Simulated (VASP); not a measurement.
# Cu (P6_3/mmc) in VASP: notebook, part 2 of 2

VASP 6.6.1.

## 4. Single point, r2SCAN (12.83 Å³/atom)

This run uses another cell than the first one, of 12.83 Å³/atom.

POSCAR

```
Cu
1.0
    2.6276605998      0.0000000000      0.0000000000
   -1.3138302999      2.2756208319      0.0000000000
    0.0000000000      0.0000000000      8.5798262034
Cu
4
Direct
    1.0000000000      1.0000000000      1.0000000000
    1.0000000000      1.0000000000      0.5000000000
    0.3333333333      0.6666666667      0.2500000000
    0.6666666667      0.3333333333      0.7500000000
```

INCAR.step1

```
PREC = Accurate
ENCUT = 520
ISMEAR = -1
SIGMA = 0.1
LREAL = False
LASPH = True
NELM = 60
NBANDS = 30
GGA = PE
ALGO = Normal
EDIFF = 1E-4
LWAVE = True
LCHARG = False
```

INCAR.step2

```
PREC = Accurate
ENCUT = 520
EDIFF = 1E-7
ISMEAR = -1
SIGMA = 0.1
LREAL = False
LASPH = True
NELM = 60
ALGO = Normal
ISIF = 2
LWAVE = False
LCHARG = True
METAGGA = R2SCAN
LMIXTAU = True
LELF = True
LVHAR = True
NBANDS = 30
ISTART = 1
```

KPOINTS

```
regular mesh
0
Gamma
  16 16 5
```

Potentials or basis: VASP PAW PBE potentials, release 64 (Cu).

Command:

```console
$ cat potpaw_PBE.64/Cu/POTCAR > POTCAR
$ cp INCAR.step1 INCAR
$ mpirun -np 1 vasp_std > vasp.out
$ cp INCAR.step2 INCAR
$ mpirun -np 1 vasp_std > vasp.out
```

OUTCAR:

```text
PREC = Accurate
   ENCUT = 520
   EDIFF = 1E-7
   ISMEAR = -1
   LREAL = False
   LASPH = True
   NELM = 60
   ISIF = 2
   METAGGA = R2SCAN
   ISTART = 1

 ion  position               nearest neighbor table
   1  0.000  0.000  0.000-   3 2.63   4 2.63   3 2.63   4 2.63   4 2.63   3 2.63
   2  0.000  0.000  0.500-   3 2.63   4 2.63   3 2.63   4 2.63   4 2.63   3 2.63
   3  0.333  0.667  0.250-   1 2.63   2 2.63   1 2.63   2 2.63   1 2.63   2 2.63
   4  0.667  0.333  0.750-   1 2.63   2 2.63   1 2.63   2 2.63   1 2.63   2 2.63

  LATTYP: Found a hexagonal cell.
 ALAT       =     2.6276605998
 C/A-ratio  =     3.2651957426

  Lattice vectors:

 A1 = (   2.6276605998,   0.0000000000,   0.0000000000)
 A2 = (  -1.3138302999,   2.2756208319,   0.0000000000)
 A3 = (   0.0000000000,   0.0000000000,   8.5798262034)

Analysis of symmetry for initial positions (statically):
=====================================================================
 Subroutine PRICEL returns:
 Original cell was already a primitive cell.

 Routine SETGRP: Setting up the symmetry group for a
 hexagonal supercell.

[... 166 lines left out ...]
  ext. energy  EPLUGINS =         0.00000000
  ---------------------------------------------------
  free energy    TOTEN  =       -43.06449096 eV

  energy without entropy =      -43.02094392  energy(sigma->0) =      -43.04271744

 E-fermi :   6.3898     XC(G=0): -13.1964

 val. band max:        6.3811520562   @ k =   0.1875   0.1250   0.4000
 cond. band min:       6.3902182103   @ k =   0.5000  -0.0000   0.4000
 fundamental gap:      0.0090661541
 Fermi energy:         6.3897697493

 k-point     1 :       0.0000    0.0000    0.0000
  band No.  band energies     occupation
      1      -2.6031      2.00000
      2      -0.5145      2.00000
      3      -0.5095      2.00000
      4       1.6518      2.00000
      5       3.3220      2.00000
      6       3.3255      2.00000
[... 781 lines left out ...]
     29      15.7314      0.00000
     30      17.4027      0.00000

 [... further k-points ...]
[... 5 lines left out ...]
  --------------------------------------------------------------------------------------
  -------------------------------------------------------------------------------------
  Total       -4.2454393     -4.2454393     -4.2744955      0.0000000     -0.0000000     -0.0000000
  in kB     -132.5823028   -132.5823027   -133.4897076      0.0000000     -0.0000000     -0.0000000
  external PRESSURE =    -132.8847710 kB  Pullay stress =       0.0000000 kB

 VOLUME and BASIS-vectors are now :
 -----------------------------------------------------------------------------
  energy-cutoff  :      520.00
  volume of cell :       51.30
      direct lattice vectors                 reciprocal lattice vectors
     2.627660600  0.000000000  0.000000000     0.380566653  0.219720260  0.000000000
    -1.313830300  2.275620832  0.000000000     0.000000000  0.439440519  0.000000000
     0.000000000  0.000000000  8.579826203     0.000000000  0.000000000  0.116552477

 POSITION                                       TOTAL-FORCE (eV/Angst)
 -----------------------------------------------------------------------------------
      0.00000      0.00000      0.00000        -0.000000     -0.000000      0.000000
      0.00000      0.00000      4.28991        -0.000000     -0.000000      0.000000
     -0.00000      1.51708      2.14496         0.000000      0.000000      0.000000
      1.31383      0.75854      6.43487         0.000000      0.000000     -0.000000
 -----------------------------------------------------------------------------------
    total drift:                                0.000000     -0.000000      0.000000

  FREE ENERGIE OF THE ION-ELECTRON SYSTEM (eV)
  ---------------------------------------------------
  free  energy   TOTEN  =       -43.0644909594 eV

  energy  without entropy=      -43.0209439245  energy(sigma->0) =      -43.04271744
```

OUTCAR.step1:

```text
PREC = Accurate
   ENCUT = 520
   ISMEAR = -1
   LREAL = False
   LASPH = True
   NELM = 60
[... 1022 lines left out ...]
      0.00000      0.00000      4.28991         0.000000     -0.000000      0.000000
     -0.00000      1.51708      2.14496         0.000000      0.000000      0.000000
      1.31383      0.75854      6.43487        -0.000000     -0.000000     -0.000000
 -----------------------------------------------------------------------------------
    total drift:                                0.000000     -0.000000      0.000000

  FREE ENERGIE OF THE ION-ELECTRON SYSTEM (eV)
  ---------------------------------------------------
  free  energy   TOTEN  =       -14.8333259907 eV

  energy  without entropy=      -14.7879179355  energy(sigma->0) =      -14.81062196
```

Run time: 3.5 min. Hardware: 1 thread of Intel Xeon 6975P-C (Granite Rapids), shared host; peak memory 0.24 GiB.

Results:

* Free energy: -43.0645 eV
* Pressure: -13.3 GPa
* Band gap on the k mesh: zero (bands 22 and 23 overlap by 5.21 eV)

Caveat: the cell stands under tension; the PAW data sets were made with another functional, which shifts forces and pressure a little.

## 5. Single point, r2SCAN

This run uses another cell than the first one, of 11.45 Å³/atom.

POSCAR

```
Cu
1.0
    2.5302489981      0.0000000000      0.0000000000
   -1.2651244990      2.1912599102      0.0000000000
    0.0000000000      0.0000000000      8.2617582564
Cu
4
Direct
    1.0000000000      1.0000000000      1.0000000000
    1.0000000000      1.0000000000      0.5000000000
    0.3333333333      0.6666666667      0.2500000000
    0.6666666667      0.3333333333      0.7500000000
```

INCAR.step1

```
SYSTEM = Cu
PREC     = Accurate       ! precision mode
ENCUT    = 520            ! plane-wave cutoff, eV
ISMEAR   = -1             ! smearing method
SIGMA    = 0.1            ! smearing width, eV
LREAL    = .FALSE.        ! projectors in reciprocal space
LASPH    = .TRUE.         ! aspherical terms in the spheres
NELM     = 60             ! most SCF steps
NBANDS   = 30             ! bands
GGA      = PE             ! functional
ALGO     = Normal         ! electronic algorithm
EDIFF    = 1E-4           ! SCF threshold, eV
LWAVE    = .TRUE.         ! write WAVECAR
LCHARG   = .FALSE.        ! write CHGCAR
```

INCAR.step2

```
SYSTEM = Cu
PREC     = Accurate       ! precision mode
ENCUT    = 520            ! plane-wave cutoff, eV
EDIFF    = 1E-6           ! SCF threshold, eV
ISMEAR   = -1             ! smearing method
SIGMA    = 0.1            ! smearing width, eV
LREAL    = .FALSE.        ! projectors in reciprocal space
LASPH    = .TRUE.         ! aspherical terms in the spheres
NELM     = 60             ! most SCF steps
ALGO     = Normal         ! electronic algorithm
ISIF     = 2              ! what is computed and relaxed
LWAVE    = .FALSE.        ! write WAVECAR
LCHARG   = .FALSE.        ! write CHGCAR
METAGGA  = R2SCAN         ! meta-GGA
LMIXTAU  = .TRUE.       
NBANDS   = 30             ! bands
ISTART   = 1
```

KPOINTS

```
regular mesh
0
G
  19 19 5
  0 0 0
```

Potentials or basis: VASP PAW PBE potentials, release 64 (Cu).

Command:

```console
$ cat potpaw_PBE.64/Cu/POTCAR > POTCAR
$ cp INCAR.step1 INCAR
$ mpirun -np 1 vasp_std > vasp.out
$ cp INCAR.step2 INCAR
$ mpirun -np 1 vasp_std > vasp.out
```

OUTCAR:

```text
SYSTEM = Cu
   PREC = Accurate
   ENCUT = 520
   EDIFF = 1E-6
   ISMEAR = -1
   LREAL = .FALSE.
   LASPH = .TRUE.
   NELM = 60
   ISIF = 2
   METAGGA = R2SCAN
   ISTART = 1

 ion  position               nearest neighbor table
   1  0.000  0.000  0.000-   3 2.53   4 2.53   3 2.53   4 2.53   4 2.53   3 2.53
   2  0.000  0.000  0.500-   3 2.53   4 2.53   3 2.53   4 2.53   4 2.53   3 2.53
   3  0.333  0.667  0.250-   1 2.53   2 2.53   1 2.53   2 2.53   1 2.53   2 2.53
   4  0.667  0.333  0.750-   1 2.53   2 2.53   1 2.53   2 2.53   1 2.53   2 2.53

  LATTYP: Found a hexagonal cell.
 ALAT       =     2.5302489981
 C/A-ratio  =     3.2651957426

  Lattice vectors:

 A1 = (   2.5302489981,   0.0000000000,   0.0000000000)
 A2 = (  -1.2651244990,   2.1912599102,   0.0000000000)
 A3 = (   0.0000000000,   0.0000000000,   8.2617582564)

Analysis of symmetry for initial positions (statically):
=====================================================================
 Subroutine PRICEL returns:
 Original cell was already a primitive cell.

 Routine SETGRP: Setting up the symmetry group for a
 hexagonal supercell.

 Subroutine GETGRP returns: Found 24 space group operations
 (whereof 12 operations were pure point group operations)
 out of a pool of 24 trial point group operations.

The static configuration has the point symmetry D_3d.
 The point group associated with its full space group is D_6h.

Analysis of symmetry for dynamics (positions and initial velocities):
=====================================================================
 Subroutine PRICEL returns:
 Original cell was already a primitive cell.

 Routine SETGRP: Setting up the symmetry group for a
 hexagonal supercell.

 Subroutine GETGRP returns: Found 24 space group operations
 (whereof 12 operations were pure point group operations)
 out of a pool of 24 trial point group operations.

The dynamic configuration has the point symmetry D_3d.
 The point group associated with its full space group is D_6h.

 Subroutine INISYM returns: Found 24 space group operations
 (whereof 12 operations are pure point group operations),
 and found     1 'primitive' translations

----------------------------------------------------------------------------------------

                                     Primitive cell

  volume of cell :      45.8068

  direct lattice vectors                    reciprocal lattice vectors
     2.530248998  0.000000000  0.000000000     0.395218020  0.228179230  0.000000000
    -1.265124499  2.191259910  0.000000000     0.000000000  0.456358461  0.000000000
     0.000000000  0.000000000  8.261758256     0.000000000  0.000000000  0.121039610

  length of vectors
     2.530248998  2.530248998  8.261758256     0.456358461  0.456358461  0.121039610

  position of ions in fractional coordinates (direct lattice)
     0.000000000  0.000000000  0.000000000
     0.000000000  0.000000000  0.500000000
     0.333333333  0.666666667  0.250000000
     0.666666667  0.333333333  0.750000000

  ion indices of the primitive-cell ions
   primitive index   ion index
                 1           1
                 2           2
                 3           3
                 4           4

----------------------------------------------------------------------------------------

 KPOINTS: regular mesh

Automatic generation of k-mesh.
 Grid dimensions read from file:
 generate k-points for:   19   19    5

 Generating k-lattice:

  Cartesian coordinates                     Fractional coordinates (reciprocal lattice)
     0.020800948  0.012009433  0.000000000     0.052631579 -0.000000000  0.000000000
     0.000000000  0.024018866  0.000000000     0.000000000  0.052631579  0.000000000
     0.000000000  0.000000000  0.024207922     0.000000000  0.000000000  0.200000000

  Length of vectors
     0.024018866  0.024018866  0.024207922

  Shift w.r.t. Gamma in fractional coordinates (k-lattice)
     0.000000000  0.000000000  0.000000000

 Subroutine IBZKPT returns following result:
 ===========================================

 Found    120 irreducible k-points:

 Following reciprocal coordinates:
            Coordinates               Weight
  0.000000  0.000000  0.000000      1.000000
  0.052632  0.000000  0.000000      6.000000
  0.105263  0.000000  0.000000      6.000000
  0.157895  0.000000  0.000000      6.000000
  0.210526  0.000000  0.000000      6.000000
  0.263158 -0.000000  0.000000      6.000000
[... 16 lines left out ...]
  0.263158  0.105263  0.000000     12.000000
  0.315789  0.105263  0.000000     12.000000
 [... further k-points ...]
   k-points           NKPTS =    120   k-points in BZ     NKDIM =    120   number of bands    NBANDS=     30
   number of dos      NEDOS =    301   number of ions     NIONS =      4
   total plane-waves  NPLWV =  25600
   dimension x,y,z NGX =    20 NGY =   20 NGZ =   64
   dimension x,y,z NGXF=    40 NGYF=   40 NGZF=  128
   ions per type =               4
   NGX,Y,Z   is equivalent  to a cutoff of  13.14, 13.14, 12.88 a.u.
   NGXF,Y,Z  is equivalent  to a cutoff of  26.28, 26.28, 25.76 a.u.
 SYSTEM =  Cu
   PREC   = accura    normal or accurate (medium, high low for compatibility)
   ISTART =      1    job   : 0-new  1-cont  2-samecut
   ICHARG =      0    charge: 1-file 2-atom 10-const
   ISPIN  =      1    spin polarized calculation?
   LNONCOLLINEAR =      F non collinear calculations
   LSORBIT =      F    spin-orbit coupling
   LASPH  =      T    aspherical Exc in radial PAW
   ENCUT  =  520.0 eV  38.22 Ry    6.18 a.u.   4.70  4.70 15.36*2*pi/ulx,y,z
   NELM   =     60;   NELMIN=  2; NELMDL=  0     # of ELM steps
   EDIFF  = 0.1E-05   stopping-criterion for ELM
   LREAL  =      F    real-space projection
   EDIFFG = 0.1E-04   stopping-criterion for IOM
   NSW    =      0    number of steps for IOM
   IBRION =     -1    ionic relax: 0-MD 1-quasi-New 2-CG
   NFREE  =      0    steps in history (QN), initial steepest desc. (CG)
   ISIF   =      2    stress and relaxation
   ISYM   =      2    0-nonsym 1-usesym 2-fastsym
   POTIM  = 0.5000    time-step for ionic-motion
   TEBEG  =    0.0;   TEEND  =   0.0 temperature during run
   PSTRESS=    0.0 pullay stress
   NELECT =      44.0000    total number of electrons
   NUPDOWN=      -1.0000    fix difference up-down
   EMIN   =  10.00;   EMAX   =-10.00  energy-range for DOS
   EFERMI =   0.00;   METHOD = LEGACY
   ISMEAR =    -1;   SIGMA  =   0.10  broadening in eV -4-tet -1-fermi 0-gaus
   EFERMI_NEDOS =   21; number of points for ismear=-14 and -15
   IALGO  =     38    algorithm
   IMIX   =      4    mixing-type and parameters
     AMIX     =   0.40;   BMIX     =  1.00
     AMIX_MAG =   1.60;   BMIX_MAG =  1.00
  volume/ion in A,a.u.               =      11.45        77.28
  Fermi-wavevector in a.u.,A,eV,Ry     =   1.615285  3.052446 35.499584  2.609146
  Thomas-Fermi vector in A             =   2.710057
   LORBIT       =      0    0 simple, 1 ext, 2 COOP (PROOUT), +10 PAW based schemes
   METAGGA = R2SCAN    functional components
   LHFCALC =     F    Hartree Fock is set to
   AEXX    =    0.0000 exact exchange contribution
   IVDW    =     0    specifies the selected vdW correction
   LEPSILON=     F    determine dielectric tensor
   LRPA    =     F    only Hartree local field effects (RPA)
 non-spin polarized calculation
  energy-cutoff  :      520.00
  volume of cell :       45.81
 maximum number of plane-waves:      1251
 NGX is ok and might be reduce to    20

 number of electron      43.9999989 magnetization

 Free energy of the ion-electron system (eV)
  ---------------------------------------------------
  ext. energy  EPLUGINS =         0.00000000
  ---------------------------------------------------
  free energy    TOTEN  =       -43.30659824 eV

  energy without entropy =      -43.26923181  energy(sigma->0) =      -43.28791503

 E-fermi :   7.8039     XC(G=0): -13.9537

 val. band max:        7.8004125835   @ k =   0.4737   0.0526   0.4000
 cond. band min:       7.8068090089   @ k =   0.4211   0.1053   0.2000
 fundamental gap:      0.0063964254
 Fermi energy:         7.8038823776

 k-point     1 :       0.0000    0.0000    0.0000
  band No.  band energies     occupation
      1      -2.1322      2.00000
      2       0.1169      2.00000
      3       0.1206      2.00000
      4       2.3652      2.00000
      5       4.2719      2.00000
      6       4.2796      2.00000
[... 781 lines left out ...]
     29      19.9266      0.00000
     30      22.2773      0.00000

 [... further k-points ...]
[... 5 lines left out ...]
  --------------------------------------------------------------------------------------
  -------------------------------------------------------------------------------------
  Total        0.0663540      0.0663540      0.3663301      0.0000000      0.0000000      0.0000000
  in kB        2.3208535      2.3208535     12.8130814      0.0000000      0.0000000      0.0000000
  external PRESSURE =       5.8182628 kB  Pullay stress =       0.0000000 kB

 VOLUME and BASIS-vectors are now :
 -----------------------------------------------------------------------------
  energy-cutoff  :      520.00
  volume of cell :       45.81
      direct lattice vectors                 reciprocal lattice vectors
     2.530248998  0.000000000  0.000000000     0.395218020  0.228179230  0.000000000
    -1.265124499  2.191259910  0.000000000     0.000000000  0.456358461  0.000000000
     0.000000000  0.000000000  8.261758256     0.000000000  0.000000000  0.121039610

 POSITION                                       TOTAL-FORCE (eV/Angst)
 -----------------------------------------------------------------------------------
      0.00000      0.00000      0.00000        -0.000000      0.000000      0.000000
      0.00000      0.00000      4.13088        -0.000000      0.000000      0.000000
     -0.00000      1.46084      2.06544        -0.000000      0.000000     -0.000000
      1.26512      0.73042      6.19632         0.000000     -0.000000     -0.000000
 -----------------------------------------------------------------------------------
    total drift:                                0.000000     -0.000000      0.000000

  FREE ENERGIE OF THE ION-ELECTRON SYSTEM (eV)
  ---------------------------------------------------
  free  energy   TOTEN  =       -43.3065982421 eV

  energy  without entropy=      -43.2692318137  energy(sigma->0) =      -43.28791503
```

It took 4.5 min on 1 thread of Intel Xeon 6975P-C (Granite Rapids), shared host; peak memory 0.25 GiB.

Results:

| Item | Value |
| --- | --- |
| Free energy | -43.3066 eV |
| Pressure | 0.6 GPa |
| Band gap on the k mesh | zero (bands 22 and 23 overlap by 5.61 eV) |

Levels at points of the mesh, in eV from the Fermi level:
```tsv
k point	band 20	band 21	band 22	band 23	band 24	band 25
(0.00, 0.00, 0.00)	-2.13	-2.13	-1.83	-1.83	-1.16	4.11
```

Caveat: the PAW data sets were made with another functional, which shifts forces and pressure a little.

## 6. Summary

```tsv
cell	k mesh	gap on the mesh (eV)	pressure (GPa)
a = 2.564, b = 2.564, c = 8.370 Å, angles 90.0, 90.0, 120.0°, 4 atoms	16 × 16 × 5	none	-5.1
a = 2.596, b = 2.596, c = 8.476 Å, angles 90.0, 90.0, 120.0°, 4 atoms	16 × 16 × 5	none	-9.7
a = 2.628, b = 2.628, c = 8.580 Å, angles 90.0, 90.0, 120.0°, 4 atoms	16 × 16 × 5	none	-13.3
a = 2.530, b = 2.530, c = 8.262 Å, angles 90.0, 90.0, 120.0°, 4 atoms	19 × 19 × 5	none	0.6
```

Alike in all rows: task single point; level r2SCAN; potentials or basis VASP PAW PBE potentials, release 64 (Cu); no spin polarisation; cutoff (eV) 520; smearing fermi-dirac 0.1 eV.

Caveats: the PAW data sets were made with another functional, which shifts forces and pressure a little; the cell stands under tension (at least some runs).

Total energies depend on the potentials used, so only differences within one code and one set of settings carry meaning.
